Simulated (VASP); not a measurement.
## RbAsF6: single point with LDA

RbAsF6:

```
Rb As F
1.0
     4.95540    0.00000    0.00000
    -0.62215    4.91619    0.00000
    -0.62215   -0.70585    4.86525
Rb As F
1 1 6
Direct
  0.50000 0.50000 0.50000
  0.00000 0.00000 0.00000
  0.07741 0.71201 0.79961
  0.79961 0.07741 0.71201
  0.28799 0.20039 0.92259
  0.20039 0.92259 0.28799
  0.92259 0.28799 0.20039
  0.71201 0.79961 0.07741
```

```json
{
 "Program": "VASP 6.6.1",
 "Task": "single point",
 "Functional": "LDA",
 "Potentials or basis": "VASP PAW LDA potentials, release 64 (Rb_sv, As, F)",
 "Cutoff": "520 eV",
 "k mesh": "4 × 4 × 4",
 "Occupations": "gaussian, width 0.01 eV",
 "Spin": "no spin polarisation",
 "Dipole correction": "no",
 "k mesh for the DOS": "6 × 6 × 6",
 "Occupations for the DOS": "tetrahedron",
 "Further INCAR settings": "ALGO = Normal; EDIFF = 1e-06; NBANDS = 38"
}
```

* Valence electrons inside the program's atomic spheres: Rb 7.29; As 2.79; F 6.08

Levels at points of the mesh, in eV from the valence-band top:
| k point | band 26 | band 27 | band 28 | band 29 | band 30 | band 31 |
| --- | --- | --- | --- | --- | --- | --- |
| (0.00, 0.00, 0.00) | -0.35 | -0.35 | 0.00 | 5.41 | 9.82 | 11.47 |
| (0.50, 0.00, 0.00) | -0.27 | -0.13 | -0.04 | 6.21 | 9.66 | 10.54 |
| (0.50, 0.50, 0.00) | -0.30 | -0.14 | -0.08 | 6.27 | 10.80 | 10.98 |
| (0.50, 0.50, 0.50) | -0.27 | -0.11 | -0.11 | 6.36 | 10.86 | 11.08 |

It took 2.5 min on 1 thread of Intel(R) Xeon(R) Platinum 8375C CPU @ 2.90GHz (Ice Lake), with other jobs on the host, peak memory 0.28 GiB.
